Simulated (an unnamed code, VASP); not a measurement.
**In3Se: VASP beside the unnamed code**

File INCAR:

```
SYSTEM = In3Se
ALGO = Normal
EDIFF = 1E-6
ENCUT = 520
GGA = PS
ISIF = 2
ISMEAR = -1
LASPH = .True.
LCHARG = .False.
LREAL = .False.
LWAVE = .False.
NBANDS = 30
NELM = 100
PREC = Accurate
SIGMA = 0.1
```

Contents of KPOINTS:

```
k-points
0
Gamma
  3 4 4
  0 0 0
```

The input POSCAR:

```
In3Se
1.0
    4.9398557556      0.0726005992      0.1001663897
    0.0726005992      4.8070351229     -0.0126009318
    0.1001663897     -0.0126009318      4.6383849726
In Se
3 1
Direct
    0.9811400000      0.4766200000      0.4776500000
    0.4907600000      0.0066200000      0.5331100000
    0.4889200000      0.5261900000      0.9926200000
    0.0081200000      0.0073100000      0.9822400000
```

Input for the unnamed code:

```yaml
crystal:
  lattice:
    - [4.939855755565365, 0.07260059922406854, 0.10016638965793122]
    - [0.07260059922406854, 4.807035122878948, -0.012600931818967745]
    - [0.10016638965793122, -0.012600931818967745, 4.638384972611889]
  atoms:
    - { symbol: In, position: [0.98114, 0.47662, 0.47765] }
    - { symbol: In, position: [0.49076, 0.00662, 0.53311] }
    - { symbol: In, position: [0.48892, 0.52619, 0.99262] }
    - { symbol: Se, position: [0.00812, 0.00731, 0.98224] }
basis:
  ecutwfc: 540.0
  xc_grid: 2
kpoints:
  mp_grid:
    grid: [3, 4, 4]
hamiltonian:
  xc: pbesol
scf:
  convergence:
    dr2_threshold: 1.0e-09
  occupations:
    method: fermi_dirac
output:
  forces: true
  stress: true
```

Alike in both runs: task single point; functional PBEsol; k mesh 3 × 4 × 4; no spin polarisation.

```csv
,VASP,unnamed code
version,VASP 6.6.1,unnamed code
potentials or method,"VASP PAW PBE potentials, release 64 (In_d, Se), cutoff 520 eV","plane waves, PAW"
occupations,"fermi-dirac, width 0.1 eV",fermi-dirac
valence electrons in the cell,45,55
```

The unnamed code gave:

* pressure (GPa): -2.1
* traceless stress, the component that is largest in VASP (GPa): -0.36
* rms of the force components (eV/Å): 0.095

Q: Estimate VASP's values.

A: Pressure (GPa): -2.2; traceless stress, the component that is largest in VASP (GPa): -0.36; rms of the force components (eV/Å): 0.095.

VASP's potentials were made for PBE, not for PBEsol. Atom by atom the forces differ by 0.001 eV/Å (rms over components). VASP's potentials hold 45 valence electrons a cell and the unnamed code's 55, so a difference there can come from the potentials and not from the codes. The unnamed code's warnings: stress scf threshold loose.

The k mesh is coarse, so the values compare programs but aren't converged.
